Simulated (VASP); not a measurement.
Set up this calculation in VASP 6.6.1, as the native input.

```
Task                   : single point
Functional             : PBEsol
Potentials or basis    : VASP PAW PBE potentials, release 64 (W_sv, C)
Cutoff                 : 600 eV
k mesh                 : 11 × 11 × 11
Occupations            : fermi-dirac, width 0.1 eV
Spin                   : no spin polarisation
Dipole correction      : no
Further INCAR settings : ALGO = Normal; EDIFF = 1e-06; NBANDS = 16
```

The structure of WC lies in POSCAR:

```
WC
1.0
    0.0000000000      2.1479227872      2.1479227872
    2.1479227872      0.0000000000      2.1479227872
    2.1479227872      2.1479227872      0.0000000000
W C
1 1
Direct
    0.0000000000      0.0000000000      0.0000000000
    0.5000000000      0.5000000000      0.5000000000
```

These files were run (other wordings do the same):

INCAR

```
PREC = Accurate ; ENCUT = 600
EDIFF = 1E-6 ; ISMEAR = -1
SIGMA = 0.1 ; LREAL = F
LASPH = T ; NELM = 120
ALGO = Normal ; ISIF = 2
LWAVE = F ; LCHARG = F
GGA = PS ; NBANDS = 16
GGA_COMPAT = F
```

KPOINTS

```
Automatic mesh
0
Gamma
  11 11 11
```

Potentials or basis: VASP PAW PBE potentials, release 64 (W_sv, C).

Launch:

```console
$ cat potpaw_PBE.64/W_sv/POTCAR potpaw_PBE.64/C/POTCAR > POTCAR
$ mpirun -np 1 vasp_std > vasp.out
```

It gave:

| Property | Result |
| --- | --- |
| Pressure | 16.0 GPa |
| Band gap on the k mesh | zero (bands 9 and 10 overlap by 3.37 eV) |

Caveat: the cell stands under pressure; the PAW data sets were made with another functional, which shifts forces and pressure a little; spin-orbit coupling is left out, which moves the levels of the heavy elements.

Run time: 12 s on 1 thread of Intel Xeon 8481C, on a shared host, peak memory 0.15 GiB.
